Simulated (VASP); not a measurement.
Wanted: the native input for a VASP 6.6.1 run.

```
Task                   : single point
Functional             : PBE
Potentials or basis    : VASP PAW PBE potentials, release 64 (Al, Ni)
Cutoff                 : 520 eV
k mesh                 : 1 × 1 × 11
Occupations            : gaussian, width 0.05 eV
Spin                   : no spin polarisation
Dipole correction      : no
Further INCAR settings : ALGO = Normal; EDIFF = 1e-06; NBANDS = 36
```

The structure of AlNi lies in POSCAR:

```
AlNi
1.0
   11.4000000000      0.0000000000      0.0000000000
    0.0000000000     13.4000000000      0.0000000000
    0.0000000000      0.0000000000      4.7297145362
Al Ni
4 4
Direct
    0.6198813910      0.5000000000      0.0193463054
    0.5000000000      0.3484601270      0.3333333333
    0.5000000000      0.6515398730      0.3333333333
    0.3801186090      0.5000000000      0.6473203613
    0.4099045214      0.5000000000      0.1495590231
    0.5900954786      0.5000000000      0.5171076435
    0.5000000000      0.3702506314      0.8333333333
    0.5000000000      0.6297493686      0.8333333333
```

These files were run (other wordings do the same):

INCAR

```
PREC = Accurate ; ENCUT = 520
EDIFF = 1E-6 ; ISMEAR = 0
SIGMA = 0.05 ; LREAL = False
LASPH = True ; NELM = 100
ALGO = Normal ; ISIF = 2
LWAVE = False ; LCHARG = False
GGA = PE ; NBANDS = 36
```

KPOINTS

```
regular mesh
0
Gamma
  1 1 11
```

Potentials or basis: VASP PAW PBE potentials, release 64 (Al, Ni).

The run is started by

```sh
$ cat potpaw_PBE.64/Al/POTCAR potpaw_PBE.64/Ni/POTCAR > POTCAR
$ mpirun -np 1 vasp_std > vasp.out
```

It gave:

```yaml
Largest_force: 0.026 eV/Å
Band_gap_on_the_k_mesh: zero (bands 26 and 27 overlap by 0.02 eV)
```

It took 2.8 min on 1 thread of Intel(R) Xeon(R) 6975P-C (Granite Rapids) (shared host), peak memory 0.66 GiB.
